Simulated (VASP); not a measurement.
# AlMo3H (Pm-3m) in VASP: further runs

Runs on AlMo3H. Level: PBE. Tasks: single point, relaxation of cell and atoms.

Program: VASP 6.6.1. These are calculated values, not measurements. Logs are shortened: lines on timing, memory, paths and dates and some standing lists are left out, and cuts for length are marked.

### Step 1. The cell of the first run

Symmetry: Pm-3m, No. 221, cubic system. The conventional cell has a = 4.004 Å, b = 4.004 Å, c = 4.004 Å, α = 90.00°, β = 90.00°, γ = 90.00°. Al (site symmetry m-3m) has 6 Mo at 2.00 Å within 2.7 Å. Within 3.7 Å of H (site symmetry m-3m) lie 12 Mo at 2.83 Å and 8 Al at 3.47 Å. Within 2.7 Å of Mo (site symmetry 4/mmm) lie 2 Al at 2.00 Å.

The cell was generated, and may not be a known phase.

### Step 2. Single point, PBE

Contents of INCAR:

```
SYSTEM = AlMo3H
PREC = Accurate ; ENCUT = 520
EDIFF = 1E-6 ; ISMEAR = 0
SIGMA = 0.1 ; LREAL = .FALSE.
LASPH = .TRUE. ; NELM = 100
ALGO = Normal ; ISIF = 2
LWAVE = .FALSE. ; LCHARG = .FALSE.
GGA = PE ; NBANDS = 31
```

Contents of KPOINTS:

```
regular mesh
0
G
  4 4 4
  0 0 0
```

Contents of POSCAR:

```
AlMo3H
1.0
    4.0035849200      0.0000000000      0.0000000000
    0.0000000000      4.0035849200      0.0000000000
    0.0000000000      0.0000000000      4.0035849200
Al H Mo
1 1 3
Direct
    0.5000000000      0.5000000000      0.5000000000
    0.0000000000      0.0000000000      0.0000000000
    0.0000000000      0.5000000000      0.5000000000
    0.5000000000      0.0000000000      0.5000000000
    0.5000000000      0.5000000000      0.0000000000
```

Potentials or basis: VASP PAW PBE potentials, release 64 (Al, H, Mo_sv).

Launch:

```console
$ cat potpaw_PBE.64/Al/POTCAR potpaw_PBE.64/H/POTCAR potpaw_PBE.64/Mo_sv/POTCAR > POTCAR
$ mpirun -np 1 vasp_std > vasp.out
```

OUTCAR:

```text
SYSTEM = AlMo3H
   PREC = Accurate
   ENCUT = 520
   EDIFF = 1E-6
   ISMEAR = 0
   LREAL = .FALSE.
   LASPH = .TRUE.
   NELM = 100
   ISIF = 2
   GGA = PE

 ion  position               nearest neighbor table
   1  0.500  0.500  0.500-   3 2.00   4 2.00   5 2.00   5 2.00   4 2.00   3 2.00
   2  0.000  0.000  0.000-
   3  0.000  0.500  0.500-   1 2.00   1 2.00   5 2.83   5 2.83   4 2.83   4 2.83   4 2.83   5 2.83
                             5 2.83   4 2.83
   4  0.500  0.000  0.500-   1 2.00   1 2.00   5 2.83   5 2.83   3 2.83   3 2.83   5 2.83   5 2.83
                             3 2.83   3 2.83
   5  0.500  0.500  0.000-   1 2.00   1 2.00   4 2.83   3 2.83   3 2.83   4 2.83   4 2.83   4 2.83
                             3 2.83   3 2.83

  LATTYP: Found a simple cubic cell.
 ALAT       =     4.0035849200

  Lattice vectors:

 A1 = (   4.0035849200,   0.0000000000,   0.0000000000)
 A2 = (   0.0000000000,   4.0035849200,   0.0000000000)
 A3 = (   0.0000000000,   0.0000000000,   4.0035849200)

Analysis of symmetry for initial positions (statically):
=====================================================================
 Subroutine PRICEL returns:
 Original cell was already a primitive cell.

 Routine SETGRP: Setting up the symmetry group for a
 simple cubic supercell.

 Subroutine GETGRP returns: Found 48 space group operations
 (whereof 48 operations were pure point group operations)
 out of a pool of 48 trial point group operations.

The static configuration has the point symmetry O_h .

Analysis of symmetry for dynamics (positions and initial velocities):
=====================================================================
 Subroutine PRICEL returns:
 Original cell was already a primitive cell.

 Routine SETGRP: Setting up the symmetry group for a
 simple cubic supercell.

 Subroutine GETGRP returns: Found 48 space group operations
 (whereof 48 operations were pure point group operations)
 out of a pool of 48 trial point group operations.

The dynamic configuration has the point symmetry O_h .

 Subroutine INISYM returns: Found 48 space group operations
 (whereof 48 operations are pure point group operations),
 and found     1 'primitive' translations

----------------------------------------------------------------------------------------

                                     Primitive cell

  volume of cell :      64.1722

  direct lattice vectors                    reciprocal lattice vectors
     4.003584920  0.000000000  0.000000000     0.249776143  0.000000000  0.000000000
     0.000000000  4.003584920  0.000000000     0.000000000  0.249776143  0.000000000
     0.000000000  0.000000000  4.003584920     0.000000000  0.000000000  0.249776143

  length of vectors
     4.003584920  4.003584920  4.003584920     0.249776143  0.249776143  0.249776143

  position of ions in fractional coordinates (direct lattice)
     0.500000000  0.500000000  0.500000000
     0.000000000  0.000000000  0.000000000
     0.000000000  0.500000000  0.500000000
     0.500000000  0.000000000  0.500000000
     0.500000000  0.500000000  0.000000000

  ion indices of the primitive-cell ions
   primitive index   ion index
                 1           1
                 2           2
                 3           3
                 4           4
                 5           5

----------------------------------------------------------------------------------------

 KPOINTS: regular mesh

Automatic generation of k-mesh.
 Grid dimensions read from file:
 generate k-points for:    4    4    4

 Generating k-lattice:

  Cartesian coordinates                     Fractional coordinates (reciprocal lattice)
     0.062444036  0.000000000  0.000000000     0.250000000  0.000000000  0.000000000
     0.000000000  0.062444036  0.000000000     0.000000000  0.250000000  0.000000000
     0.000000000  0.000000000  0.062444036     0.000000000  0.000000000  0.250000000

  Length of vectors
     0.062444036  0.062444036  0.062444036

  Shift w.r.t. Gamma in fractional coordinates (k-lattice)
     0.000000000  0.000000000  0.000000000

 Subroutine IBZKPT returns following result:
 ===========================================

 Found     10 irreducible k-points:

 Following reciprocal coordinates:
            Coordinates               Weight
  0.000000  0.000000  0.000000      1.000000
  0.250000  0.000000  0.000000      6.000000
  0.500000  0.000000  0.000000      3.000000
  0.250000  0.250000  0.000000     12.000000
  0.500000  0.250000  0.000000     12.000000
  0.500000  0.500000  0.000000      3.000000
  0.250000  0.250000  0.250000      8.000000
  0.500000  0.250000  0.250000     12.000000
  0.500000  0.500000  0.250000      6.000000
  0.500000  0.500000  0.500000      1.000000
   k-points           NKPTS =     10   k-points in BZ     NKDIM =     10   number of bands    NBANDS=     31
   number of dos      NEDOS =    301   number of ions     NIONS =      5
   total plane-waves  NPLWV =  27000
   dimension x,y,z NGX =    30 NGY =   30 NGZ =   30
   dimension x,y,z NGXF=    60 NGYF=   60 NGZF=   60
   ions per type =               1   1   3
   NGX,Y,Z   is equivalent  to a cutoff of  12.46, 12.46, 12.46 a.u.
   NGXF,Y,Z  is equivalent  to a cutoff of  24.91, 24.91, 24.91 a.u.
 SYSTEM =  AlMo3H
   PREC   = accura    normal or accurate (medium, high low for compatibility)
   ISTART =      0    job   : 0-new  1-cont  2-samecut
   ICHARG =      2    charge: 1-file 2-atom 10-const
   ISPIN  =      1    spin polarized calculation?
   LNONCOLLINEAR =      F non collinear calculations
   LSORBIT =      F    spin-orbit coupling
   LASPH  =      T    aspherical Exc in radial PAW
   ENCUT  =  520.0 eV  38.22 Ry    6.18 a.u.   7.44  7.44  7.44*2*pi/ulx,y,z
   NELM   =    100;   NELMIN=  2; NELMDL= -5     # of ELM steps
   EDIFF  = 0.1E-05   stopping-criterion for ELM
   LREAL  =      F    real-space projection
   EDIFFG = 0.1E-04   stopping-criterion for IOM
   NSW    =      0    number of steps for IOM
   IBRION =     -1    ionic relax: 0-MD 1-quasi-New 2-CG
   NFREE  =      0    steps in history (QN), initial steepest desc. (CG)
   ISIF   =      2    stress and relaxation
   ISYM   =      2    0-nonsym 1-usesym 2-fastsym
   POTIM  = 0.5000    time-step for ionic-motion
   TEBEG  =    0.0;   TEEND  =   0.0 temperature during run
   PSTRESS=    0.0 pullay stress
   NELECT =      46.0000    total number of electrons
   NUPDOWN=      -1.0000    fix difference up-down
   EMIN   =  10.00;   EMAX   =-10.00  energy-range for DOS
   EFERMI =   0.00;   METHOD = LEGACY
   ISMEAR =     0;   SIGMA  =   0.10  broadening in eV -4-tet -1-fermi 0-gaus
   EFERMI_NEDOS =   21; number of points for ismear=-14 and -15
   IALGO  =     38    algorithm
   IMIX   =      4    mixing-type and parameters
     AMIX     =   0.40;   BMIX     =  1.00
     AMIX_MAG =   1.60;   BMIX_MAG =  1.00
  volume/ion in A,a.u.               =      12.83        86.61
  Fermi-wavevector in a.u.,A,eV,Ry     =   1.465138  2.768708 29.206647  2.146628
  Thomas-Fermi vector in A             =   2.581030
   LORBIT       =      0    0 simple, 1 ext, 2 COOP (PROOUT), +10 PAW based schemes
   GGA     = PE    functional components
   LHFCALC =     F    Hartree Fock is set to
   AEXX    =    0.0000 exact exchange contribution
   IVDW    =     0    specifies the selected vdW correction
   LEPSILON=     F    determine dielectric tensor
   LRPA    =     F    only Hartree local field effects (RPA)
 non-spin polarized calculation
 Gauss-broadening in eV      SIGMA  =   0.10
  energy-cutoff  :      520.00
  volume of cell :       64.17
 maximum number of plane-waves:      1750
 NGX is ok and might be reduce to    30

 number of electron      46.0000016 magnetization

 Free energy of the ion-electron system (eV)
  ---------------------------------------------------
  ext. energy  EPLUGINS =         0.00000000
  ---------------------------------------------------
  free energy    TOTEN  =       -21.87840546 eV

  energy without entropy =      -21.85775707  energy(sigma->0) =      -21.86808126

 E-fermi :  10.6195     XC(G=0): -12.3501

 val. band max:       10.4887190414   @ k =   0.5000   0.2500   0.2500
 cond. band min:      10.6491029128   @ k =   0.5000   0.5000   0.2500
 fundamental gap:      0.1603838714
 Fermi energy:        10.6195100805

 k-point     1 :       0.0000    0.0000    0.0000
  band No.  band energies     occupation
      1     -50.1479      2.00000
      2     -49.9067      2.00000
      3     -49.9067      2.00000
      4     -24.9439      2.00000
      5     -24.9439      2.00000
      6     -24.9439      2.00000
[... 23 lines left out ...]
     30      14.5994      0.00000
     31      14.5994      0.00000

 k-point     2 :       0.2500    0.0000    0.0000
  band No.  band energies     occupation
      1     -50.1161      2.00000
      2     -49.9339      2.00000
      3     -49.9064      2.00000
      4     -24.8879      2.00000
      5     -24.8879      2.00000
      6     -24.8743      2.00000
[... 23 lines left out ...]
     30      14.6018      0.00000
     31      16.5240      0.00000

 k-point     3 :       0.5000    0.0000    0.0000
  band No.  band energies     occupation
      1     -50.0680      2.00000
      2     -49.9773      2.00000
      3     -49.9061      2.00000
      4     -24.8227      2.00000
      5     -24.8227      2.00000
      6     -24.7750      2.00000
[... 23 lines left out ...]
     30      14.6042      0.00000
     31      18.1400      0.00000

 k-point     4 :       0.2500    0.2500    0.0000
  band No.  band energies     occupation
      1     -50.0873      2.00000
      2     -49.9417      2.00000
      3     -49.9220      2.00000
      4     -25.0380      2.00000
      5     -24.8296      2.00000
      6     -24.6468      2.00000
[... 159 lines left out ...]
     30      13.7112      0.00000
     31      15.9709      0.00000

 k-point     9 :       0.5000    0.5000    0.2500
  band No.  band energies     occupation
      1     -49.9813      2.00000
      2     -49.9760      2.00000
      3     -49.9760      2.00000
      4     -25.4461      2.00000
      5     -24.4649      2.00000
      6     -24.4642      2.00000
[... 23 lines left out ...]
     30      14.4443      0.00000
     31      15.3256      0.00000

 k-point    10 :       0.5000    0.5000    0.5000
  band No.  band energies     occupation
      1     -49.9756      2.00000
      2     -49.9756      2.00000
      3     -49.9756      2.00000
      4     -25.6118      2.00000
      5     -24.4628      2.00000
      6     -24.4628      2.00000
[... 23 lines left out ...]
     30      14.1819      0.00000
     31      14.1819      0.00000

------------------------ aborting loop because EDIFF is reached ----------------------------------------

  FORCE on cell =-STRESS in cart. coord.  units (eV):
  Direction    XX          YY          ZZ          XY          YZ          ZX
  --------------------------------------------------------------------------------------
  -------------------------------------------------------------------------------------
  Total       34.2278361     34.2278361     34.2278361      0.0000000     -0.0000000      0.0000000
  in kB      854.5606523    854.5606523    854.5606523      0.0000000     -0.0000000      0.0000000
  external PRESSURE =     854.5606523 kB  Pullay stress =       0.0000000 kB

 VOLUME and BASIS-vectors are now :
 -----------------------------------------------------------------------------
  energy-cutoff  :      520.00
  volume of cell :       64.17
      direct lattice vectors                 reciprocal lattice vectors
     4.003584920  0.000000000  0.000000000     0.249776143  0.000000000  0.000000000
     0.000000000  4.003584920  0.000000000     0.000000000  0.249776143  0.000000000
     0.000000000  0.000000000  4.003584920     0.000000000  0.000000000  0.249776143

 POSITION                                       TOTAL-FORCE (eV/Angst)
 -----------------------------------------------------------------------------------
      2.00179      2.00179      2.00179         0.000000      0.000000      0.000000
      0.00000      0.00000      0.00000         0.000000      0.000000      0.000000
      0.00000      2.00179      2.00179         0.000000      0.000000      0.000000
      2.00179      0.00000      2.00179         0.000000      0.000000      0.000000
      2.00179      2.00179      0.00000         0.000000      0.000000      0.000000
 -----------------------------------------------------------------------------------
    total drift:                                0.000000      0.000000     -0.000000

  FREE ENERGIE OF THE ION-ELECTRON SYSTEM (eV)
  ---------------------------------------------------
  free  energy   TOTEN  =       -21.8784054618 eV

  energy  without entropy=      -21.8577570668  energy(sigma->0) =      -21.86808126
```

Run time: 8.2 s. Hardware: 1 thread of Intel Xeon 6975P-C (Granite Rapids), shared host; peak memory 0.17 GiB.

What came out:

```yaml
Free_energy: -21.8784 eV
Pressure: 85.5 GPa
Band_gap_on_the_k_mesh: zero (bands 23 and 24 overlap by 1.65 eV)
```

Levels at points of the mesh, in eV from the Fermi level:
```tsv
k point	band 19	band 20	band 21	band 22	band 23	band 24	band 25	band 26
(0.00, 0.00, 0.00)	-3.01	0.14	0.14	0.99	0.99	0.99	2.42	2.44
(0.50, 0.00, 0.00)	-2.85	-2.17	-2.17	-1.22	0.04	0.15	0.20	0.85
(0.50, 0.50, 0.00)	-2.07	-1.95	-1.78	-1.78	-0.67	-0.67	0.51	0.77
(0.50, 0.50, 0.50)	-1.38	-0.62	-0.39	-0.39	-0.39	1.36	1.36	1.36
```

Caveat: the k points lie up to 0.39 Å⁻¹ apart, too coarse for converged energies and pressures of a metal.

### Step 3. Relaxation of cell and atoms, PBE

This run uses another cell than the first one, of 19.07 Å³/atom.

Contents of INCAR:

```
SYSTEM = AlMo3H
ALGO = Normal
EDIFF = 1E-7
EDIFFG = -0.01
ENCUT = 600
GGA = PE
IBRION = 2
ISIF = 3
ISMEAR = 0
LASPH = .True.
LCHARG = .False.
LREAL = .False.
LWAVE = .False.
NELM = 80
NSW = 100
PREC = Accurate
SIGMA = 0.1
```

Contents of KPOINTS:

```
k-points
0
Gamma
  8 8 8
  0 0 0
```

POSCAR: that of step 2 with these lines changed.

```diff
@@ -2,5 +2,5 @@
 1.0
-    4.0035849200      0.0000000000      0.0000000000
-    0.0000000000      4.0035849200      0.0000000000
-    0.0000000000      0.0000000000      4.0035849200
+    4.5688591366      0.0000000000      0.0000000000
+    0.0000000000      4.5688591366      0.0000000000
+    0.0000000000      0.0000000000      4.5688591366
 Al H Mo
```

Potentials or basis: VASP PAW PBE potentials, release 64 (Al, H, Mo_sv).

Launch:

```console
$ cat potpaw_PBE.64/Al/POTCAR potpaw_PBE.64/H/POTCAR potpaw_PBE.64/Mo_sv/POTCAR > POTCAR
$ mpirun -np 1 vasp_std > vasp.out
```

It took 70 s on 1 thread of Intel Xeon 6975P-C (Granite Rapids), shared host; peak memory 0.3 GiB.

Results (log left out):

```
Free energy                           : -27.9207 eV
Relaxed volume                        : 19.11 Å³/atom
Relaxed cell                          : a = 4.572 Å, b = 4.572 Å, c = 4.572 Å, α = 90.00°, β = 90.00°, γ = 90.00°
Space group after relaxing (to 0.1 Å) : Pm-3m (No. 221)
Energy gained by relaxing             : 0.0 meV/atom
Ionic steps                           : 2
Pressure after relaxing               : -0.1 GPa
Band gap on the k mesh                : zero (bands 23 and 24 overlap by 1.02 eV)
```

Final structure:
```xyz
5
Lattice="4.5715 0.0000 0.0000 0.0000 4.5715 0.0000 0.0000 0.0000 4.5715" Properties=species:S:1:pos:R:3 pbc="T T T"
Al    2.2858    2.2858    2.2858
H     0.0000    0.0000    0.0000
Mo    0.0000    2.2858    2.2858
Mo    2.2858    0.0000    2.2858
Mo    2.2858    2.2858    0.0000
```

Levels at points of the mesh, in eV from the Fermi level:
| k point | band 19 | band 20 | band 21 | band 22 | band 23 | band 24 | band 25 | band 26 | band 27 |
| --- | --- | --- | --- | --- | --- | --- | --- | --- | --- |
| (0.00, 0.00, 0.00) | -1.71 | 0.16 | 0.16 | 0.65 | 0.65 | 0.65 | 1.04 | 1.04 | 1.04 |
| (0.50, 0.00, 0.00) | -1.60 | -1.55 | -1.55 | -0.61 | 0.04 | 0.20 | 0.26 | 0.64 | 0.64 |
| (0.50, 0.50, 0.00) | -1.07 | -0.93 | -0.93 | -0.87 | -0.37 | -0.37 | 0.33 | 0.57 | 0.63 |
| (0.50, 0.50, 0.50) | -0.70 | -0.70 | -0.18 | -0.18 | -0.18 | 1.00 | 1.13 | 1.13 | 1.24 |

The gap in the log of VASP goes by the Fermi energy; the results here count the filled bands.